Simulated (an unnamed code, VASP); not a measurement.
AlFe2: VASP beside the unnamed code

```
Al Fe
1.0
     4.13492    0.00000    0.00000
    -2.06746    3.58095    0.00000
     0.00000    0.00000    2.55220
Al Fe
1 2
Direct
  0.00000 0.00000 0.00000
  0.33333 0.66667 0.50000
  0.66667 0.33333 0.50000
```

Alike in both runs: task single point; functional LDA; k mesh 7 × 7 × 9; collinear spin.

|  | VASP | unnamed code |
| --- | --- | --- |
| version | VASP 6.6.1 | unnamed code |
| potentials or method | VASP PAW LDA potentials, release 64 (Al, Fe), cutoff 520 eV | all-electron (LAPW or listed datasets) |
| occupations | methfessel-paxton of order 1, width 0.1 eV | cold |

The unnamed code gave:

- net moment per atom (μB): 1.43
- size of the moment on the site where the two differ most (μB): 2.17

Problem. What did VASP give for the same quantities?

Solution. net moment per atom (μB): 1.33; size of the moment on the site where the two differ most (μB): 1.99.

LDA's correlation is that of Perdew and Zunger in VASP and of Perdew and Wang (1992) in the unnamed code. Site moments also hang on the region over which each program counts them. The unnamed code ran all-electron here, and VASP with PAW potentials. The unnamed code's warnings: stability check not made.
